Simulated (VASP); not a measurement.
# Sn5PbS6 (P4/mmm) in VASP: single point with PBE

Aim: the single point of Sn5PbS6 with PBE.

All numbers are computed with VASP 6.6.1; they aren't measurements. Logs are shortened: lines on timing, memory, paths and dates and some standing lists are left out, and cuts for length are marked.

### 1 The cell of the first run

Symmetry: P4/mmm, No. 123, tetragonal system. The conventional cell has a = 4.155 Å, b = 4.155 Å, c = 17.632 Å, α = 90.00°, β = 90.00°, γ = 90.00°. Sn (site symmetry 4mm) has 6 S at 2.89 to 2.94 Å within 3.8 Å. Within 3.8 Å of Sn (site symmetry 4mm) lie 6 S at 2.91 to 2.97 Å. Sn (site symmetry 4/mmm) has 6 S at 2.93 to 2.94 Å within 3.9 Å. Pb (site symmetry 4/mmm) has 6 S at 2.94 to 3.01 Å within 3.9 Å. Within 3.8 Å of S (site symmetry 4mm) lie 5 Sn at 2.89 to 2.94 Å and 1 Pb at 3.01 Å. S (site symmetry 4/mmm) has 4 Pb at 2.94 Å and 2 Sn at 2.97 Å within 3.9 Å. Within 3.8 Å of S (site symmetry 4mm) lie 6 Sn at 2.91 to 2.94 Å. Within 3.9 Å of S (site symmetry 4/mmm) lie 6 Sn at 2.92 to 2.94 Å.

### 2 Single point, PBE

File INCAR:

```
PREC = Accurate
ENCUT = 500
EDIFF = 1E-6
ISMEAR = 0
SIGMA = 0.2
LREAL = False
LASPH = True
NELM = 120
ALGO = Normal
ISIF = 2
LWAVE = False
LCHARG = False
GGA = PE
NBANDS = 72
GGA_COMPAT = False
```

File KPOINTS:

```
Automatic mesh
0
Gamma
  6 6 2
```

File POSCAR:

```
Sn5PbS6
1.0
    4.1551002230      0.0000000000      0.0000000000
    0.0000000000      4.1551002230      0.0000000000
    0.0000000000      0.0000000000     17.6315764652
Sn Pb S
5 1 6
Direct
    0.0000000000      0.0000000000      0.6658469020
    0.5000000000      0.5000000000      0.8314159680
    0.5000000000      0.5000000000      0.1685840320
    0.0000000000      0.0000000000      0.3341530980
    0.5000000000      0.5000000000      0.5000000000
    0.0000000000      0.0000000000      0.0000000000
    0.0000000000      0.0000000000      0.8294913787
    0.5000000000      0.5000000000      1.0000000000
    0.0000000000      0.0000000000      0.1705086213
    0.5000000000      0.5000000000      0.3336355504
    0.0000000000      0.0000000000      0.5000000000
    0.5000000000      0.5000000000      0.6663644496
```

Potentials or basis: VASP PAW PBE potentials, release 64 (Sn_d, Pb_d, S).

Command:

```bash
$ cat potpaw_PBE.64/Sn_d/POTCAR potpaw_PBE.64/Pb_d/POTCAR potpaw_PBE.64/S/POTCAR > POTCAR
$ mpirun -np 1 vasp_std > vasp.out
```

OUTCAR:

```text
PREC = Accurate
   ENCUT = 500
   EDIFF = 1E-6
   ISMEAR = 0
   LREAL = False
   LASPH = True
   NELM = 120
   ISIF = 2
   GGA = PE

 ion  position               nearest neighbor table
   1  0.000  0.000  0.666-   7 2.89  11 2.92  12 2.94  12 2.94  12 2.94  12 2.94
   2  0.500  0.500  0.831-  12 2.91   7 2.94   7 2.94   7 2.94   7 2.94   8 2.97
   3  0.500  0.500  0.169-  10 2.91   9 2.94   9 2.94   9 2.94   9 2.94   8 2.97
   4  0.000  0.000  0.334-   9 2.89  11 2.92  10 2.94  10 2.94  10 2.94  10 2.94
   5  0.500  0.500  0.500-  10 2.93  12 2.93  11 2.94  11 2.94  11 2.94  11 2.94
   6  0.000  0.000  0.000-   8 2.94   8 2.94   8 2.94   8 2.94   9 3.01   7 3.01
   7  0.000  0.000  0.829-   1 2.89   2 2.94   2 2.94   2 2.94   2 2.94   6 3.01
   8  0.500  0.500  0.000-   6 2.94   6 2.94   6 2.94   6 2.94   2 2.97   3 2.97
   9  0.000  0.000  0.171-   4 2.89   3 2.94   3 2.94   3 2.94   3 2.94   6 3.01
  10  0.500  0.500  0.334-   3 2.91   5 2.93   4 2.94   4 2.94   4 2.94   4 2.94
  11  0.000  0.000  0.500-   1 2.92   4 2.92   5 2.94   5 2.94   5 2.94   5 2.94
  12  0.500  0.500  0.666-   2 2.91   5 2.93   1 2.94   1 2.94   1 2.94   1 2.94

  LATTYP: Found a simple tetragonal cell.
 ALAT       =     4.1551002230
 C/A-ratio  =     4.2433576855

  Lattice vectors:

 A1 = (   4.1551002230,   0.0000000000,   0.0000000000)
 A2 = (   0.0000000000,   4.1551002230,   0.0000000000)
 A3 = (   0.0000000000,   0.0000000000,  17.6315764652)

Analysis of symmetry for initial positions (statically):
=====================================================================
 Subroutine PRICEL returns:
 Original cell was already a primitive cell.

 Routine SETGRP: Setting up the symmetry group for a
 simple tetragonal supercell.

 Subroutine GETGRP returns: Found 16 space group operations
 (whereof 16 operations were pure point group operations)
 out of a pool of 16 trial point group operations.

The static configuration has the point symmetry D_4h.

Analysis of symmetry for dynamics (positions and initial velocities):
=====================================================================
 Subroutine PRICEL returns:
 Original cell was already a primitive cell.

 Routine SETGRP: Setting up the symmetry group for a
 simple tetragonal supercell.

 Subroutine GETGRP returns: Found 16 space group operations
 (whereof 16 operations were pure point group operations)
 out of a pool of 16 trial point group operations.

The dynamic configuration has the point symmetry D_4h.

 Subroutine INISYM returns: Found 16 space group operations
 (whereof 16 operations are pure point group operations),
 and found     1 'primitive' translations

----------------------------------------------------------------------------------------

                                     Primitive cell

  volume of cell :     304.4067

  direct lattice vectors                    reciprocal lattice vectors
     4.155100223  0.000000000  0.000000000     0.240668082  0.000000000  0.000000000
     0.000000000  4.155100223  0.000000000     0.000000000  0.240668082  0.000000000
     0.000000000  0.000000000 17.631576465     0.000000000  0.000000000  0.056716426

  length of vectors
     4.155100223  4.155100223 17.631576465     0.240668082  0.240668082  0.056716426

  position of ions in fractional coordinates (direct lattice)
     0.000000000  0.000000000  0.665846902
     0.500000000  0.500000000  0.831415968
     0.500000000  0.500000000  0.168584032
     0.000000000  0.000000000  0.334153098
     0.500000000  0.500000000  0.500000000
     0.000000000  0.000000000  0.000000000
     0.000000000  0.000000000  0.829491379
     0.500000000  0.500000000  0.000000000
     0.000000000  0.000000000  0.170508621
     0.500000000  0.500000000  0.333635550
     0.000000000  0.000000000  0.500000000
     0.500000000  0.500000000  0.666364450

  ion indices of the primitive-cell ions
   primitive index   ion index
                 1           1
                 2           2
                 3           3
                 4           4
                 5           5
                 6           6
                 7           7
                 8           8
                 9           9
                10          10
                11          11
                12          12

----------------------------------------------------------------------------------------

 KPOINTS: Automatic mesh

Automatic generation of k-mesh.
 Grid dimensions read from file:
 generate k-points for:    6    6    2

 Generating k-lattice:

  Cartesian coordinates                     Fractional coordinates (reciprocal lattice)
     0.040111347  0.000000000  0.000000000     0.166666667  0.000000000  0.000000000
     0.000000000  0.040111347  0.000000000     0.000000000  0.166666667  0.000000000
     0.000000000  0.000000000  0.028358213     0.000000000  0.000000000  0.500000000

  Length of vectors
     0.040111347  0.040111347  0.028358213

  Shift w.r.t. Gamma in fractional coordinates (k-lattice)
     0.000000000  0.000000000  0.000000000

 Subroutine IBZKPT returns following result:
 ===========================================

 Found     20 irreducible k-points:

 Following reciprocal coordinates:
            Coordinates               Weight
  0.000000  0.000000  0.000000      1.000000
  0.166667  0.000000  0.000000      4.000000
  0.333333  0.000000  0.000000      4.000000
  0.500000  0.000000  0.000000      2.000000
  0.166667  0.166667  0.000000      4.000000
  0.333333  0.166667  0.000000      8.000000
[... 12 lines left out ...]
  0.500000  0.333333  0.500000      4.000000
  0.500000  0.500000  0.500000      1.000000
   k-points           NKPTS =     20   k-points in BZ     NKDIM =     20   number of bands    NBANDS=     72
   number of dos      NEDOS =    301   number of ions     NIONS =     12
   total plane-waves  NPLWV = 126000
   dimension x,y,z NGX =    30 NGY =   30 NGZ =  140
   dimension x,y,z NGXF=    60 NGYF=   60 NGZF=  280
   ions per type =               5   1   6
   NGX,Y,Z   is equivalent  to a cutoff of  12.00, 12.00, 13.20 a.u.
   NGXF,Y,Z  is equivalent  to a cutoff of  24.01, 24.01, 26.40 a.u.
 SYSTEM =  unknown system
   PREC   = accura    normal or accurate (medium, high low for compatibility)
   ISTART =      0    job   : 0-new  1-cont  2-samecut
   ICHARG =      2    charge: 1-file 2-atom 10-const
   ISPIN  =      1    spin polarized calculation?
   LNONCOLLINEAR =      F non collinear calculations
   LSORBIT =      F    spin-orbit coupling
   LASPH  =      T    aspherical Exc in radial PAW
   ENCUT  =  500.0 eV  36.75 Ry    6.06 a.u.   7.58  7.58 32.15*2*pi/ulx,y,z
   NELM   =    120;   NELMIN=  2; NELMDL= -5     # of ELM steps
   EDIFF  = 0.1E-05   stopping-criterion for ELM
   LREAL  =      F    real-space projection
   EDIFFG = 0.1E-04   stopping-criterion for IOM
   NSW    =      0    number of steps for IOM
   IBRION =     -1    ionic relax: 0-MD 1-quasi-New 2-CG
   NFREE  =      0    steps in history (QN), initial steepest desc. (CG)
   ISIF   =      2    stress and relaxation
   ISYM   =      2    0-nonsym 1-usesym 2-fastsym
   POTIM  = 0.5000    time-step for ionic-motion
   TEBEG  =    0.0;   TEEND  =   0.0 temperature during run
   PSTRESS=    0.0 pullay stress
   NELECT =     120.0000    total number of electrons
   NUPDOWN=      -1.0000    fix difference up-down
   EMIN   =  10.00;   EMAX   =-10.00  energy-range for DOS
   EFERMI =   0.00;   METHOD = LEGACY
   ISMEAR =     0;   SIGMA  =   0.20  broadening in eV -4-tet -1-fermi 0-gaus
   EFERMI_NEDOS =   21; number of points for ismear=-14 and -15
   IALGO  =     38    algorithm
   IMIX   =      4    mixing-type and parameters
     AMIX     =   0.40;   BMIX     =  1.00
     AMIX_MAG =   1.60;   BMIX_MAG =  1.00
  volume/ion in A,a.u.               =      25.37       171.19
  Fermi-wavevector in a.u.,A,eV,Ry     =   1.200376  2.268381 19.604659  1.440902
  Thomas-Fermi vector in A             =   2.336213
   LORBIT       =      0    0 simple, 1 ext, 2 COOP (PROOUT), +10 PAW based schemes
   GGA     = PE    functional components
   LHFCALC =     F    Hartree Fock is set to
   AEXX    =    0.0000 exact exchange contribution
   IVDW    =     0    specifies the selected vdW correction
   LEPSILON=     F    determine dielectric tensor
   LRPA    =     F    only Hartree local field effects (RPA)
 non-spin polarized calculation
 Gauss-broadening in eV      SIGMA  =   0.20
  energy-cutoff  :      500.00
  volume of cell :      304.41
 maximum number of plane-waves:      7782
   NGX = 15   NGY = 15   NGZ = 65

 number of electron     119.9999948 magnetization

 Free energy of the ion-electron system (eV)
  ---------------------------------------------------
  ext. energy  EPLUGINS =         0.00000000
  ---------------------------------------------------
  free energy    TOTEN  =       -52.64732993 eV

  energy without entropy =      -52.63601733  energy(sigma->0) =      -52.64167363

 E-fermi :   6.3799     XC(G=0):  -9.6687

 val. band max:        6.2673346918   @ k =   0.5000   0.0000   0.5000
 cond. band min:       6.5189963996   @ k =   0.5000   0.0000   0.5000
 fundamental gap:      0.2516617078
 Fermi energy:         6.3799321060

 k-point     1 :       0.0000    0.0000    0.0000
  band No.  band energies     occupation
      1     -15.4987      2.00000
      2     -15.4927      2.00000
      3     -15.4824      2.00000
      4     -15.4818      2.00000
      5     -15.4800      2.00000
      6     -15.4800      2.00000
[... 64 lines left out ...]
     71      10.6189      0.00000
     72      10.8372      0.00000
[... 1423 lines left out ...]
     71      10.5681      0.00000
     72      10.5943      0.00000

------------------------ aborting loop because EDIFF is reached ----------------------------------------

  FORCE on cell =-STRESS in cart. coord.  units (eV):
  Direction    XX          YY          ZZ          XY          YZ          ZX
  --------------------------------------------------------------------------------------
  -------------------------------------------------------------------------------------
  Total       -0.2434599     -0.2434599     -0.3209638      0.0000000     -0.0000000      0.0000000
  in kB       -1.2813975     -1.2813975     -1.6893222      0.0000000     -0.0000000      0.0000000
  external PRESSURE =      -1.4173724 kB  Pullay stress =       0.0000000 kB

 VOLUME and BASIS-vectors are now :
 -----------------------------------------------------------------------------
  energy-cutoff  :      500.00
  volume of cell :      304.41
      direct lattice vectors                 reciprocal lattice vectors
     4.155100223  0.000000000  0.000000000     0.240668082  0.000000000  0.000000000
     0.000000000  4.155100223  0.000000000     0.000000000  0.240668082  0.000000000
     0.000000000  0.000000000 17.631576465     0.000000000  0.000000000  0.056716426

 POSITION                                       TOTAL-FORCE (eV/Angst)
 -----------------------------------------------------------------------------------
      0.00000      0.00000     11.73993        -0.000000      0.000000     -0.000307
      2.07755      2.07755     14.65917        -0.000000     -0.000000      0.003238
      2.07755      2.07755      2.97240        -0.000000      0.000000     -0.003238
      0.00000      0.00000      5.89165         0.000000      0.000000      0.000307
      2.07755      2.07755      8.81579        -0.000000      0.000000      0.000000
      0.00000      0.00000      0.00000        -0.000000      0.000000      0.000000
      0.00000      0.00000     14.62524        -0.000000      0.000000     -0.005278
      2.07755      2.07755      0.00000        -0.000000      0.000000      0.000000
      0.00000      0.00000      3.00634         0.000000      0.000000      0.005278
      2.07755      2.07755      5.88252         0.000000      0.000000     -0.000332
      0.00000      0.00000      8.81579        -0.000000      0.000000      0.000000
      2.07755      2.07755     11.74906        -0.000000     -0.000000      0.000332
 -----------------------------------------------------------------------------------
    total drift:                                0.000000      0.000000      0.000000

  FREE ENERGIE OF THE ION-ELECTRON SYSTEM (eV)
  ---------------------------------------------------
  free  energy   TOTEN  =       -52.6473299293 eV

  energy  without entropy=      -52.6360173310  energy(sigma->0) =      -52.64167363
```

It took 13 min on 1 thread of Intel Xeon 8259CL, shared host; peak memory 0.55 GiB.

What came out:

```
Free energy            : -52.6473 eV
Pressure               : -0.1 GPa
Largest force          : 0.005 eV/Å
Band gap on the k mesh : 0.25 eV
```

Forces in eV/Å, atoms in the order of the input:
```
Sn   0.000  0.000  0.000
Sn   0.000  0.000  0.003
Sn   0.000  0.000 -0.003
Sn   0.000  0.000  0.000
Sn   0.000  0.000  0.000
Pb   0.000  0.000  0.000
S    0.000  0.000 -0.005
S    0.000  0.000  0.000
S    0.000  0.000  0.005
S    0.000  0.000  0.000
S    0.000  0.000  0.000
S    0.000  0.000  0.000
```

Caveat: spin-orbit coupling is left out, which moves the levels of the heavy elements.
